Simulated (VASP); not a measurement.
Set up this calculation in VASP 6.6.1, as the native input.

```
Task                   : single point
Functional             : PBE
Potentials or basis    : VASP PAW PBE potentials, release 64 (Zn, Si, N)
Cutoff                 : 600 eV
k mesh                 : 6 × 6 × 2
Occupations            : gaussian, width 0.1 eV
Spin                   : no spin polarisation
Dipole correction      : no
Further INCAR settings : ALGO = Normal; EDIFF = 1e-06; NBANDS = 20
```

The structure of ZnSi2N lies in POSCAR:

```
ZnSi2N
1.0
    2.7997029391      0.0000000000      0.0000000000
   -1.3998514695      2.4246138683      0.0000000000
    0.0000000000      0.0000000000      7.6846640864
Zn Si N
1 2 1
Direct
    0.6666666667      0.3333333333      0.2473015636
    0.6666666667      0.3333333333      0.9325795196
    0.3333333333      0.6666666667      0.5613259324
    0.3333333333      0.6666666667      0.8235731344
```

The cell was generated, and may not be a known phase.

The input as run:

INCAR

```
SYSTEM = ZnSi2N
ALGO = Normal
EDIFF = 1E-6
ENCUT = 600
GGA = PE
GGA_COMPAT = .FALSE.
ISIF = 2
ISMEAR = 0
LASPH = .TRUE.
LCHARG = .FALSE.
LREAL = .FALSE.
LWAVE = .FALSE.
NBANDS = 20
NELM = 120
PREC = Accurate
SIGMA = 0.1
```

KPOINTS

```
k-points
0
G
  6 6 2
  0 0 0
```

Potentials or basis: VASP PAW PBE potentials, release 64 (Zn, Si, N).

Command:

```bash
$ cat potpaw_PBE.64/Zn/POTCAR potpaw_PBE.64/Si/POTCAR potpaw_PBE.64/N/POTCAR > POTCAR
$ mpirun -np 1 vasp_std > vasp.out
```

It gave:

```yaml
Pressure: 1.0 GPa
Largest_force: 0.159 eV/Å
Band_gap_on_the_k_mesh: zero (an odd number of electrons rules out a gap without spin polarisation)
```

Caveat: the k points lie up to 0.43 Å⁻¹ apart, too coarse for converged energies and pressures of a metal; an odd number of electrons without spin polarisation forces a metal; a magnetic or distorted state may lie lower.

Wall time 14 s on 1 thread of Intel Xeon 8481C (shared host), peak memory 0.18 GiB.
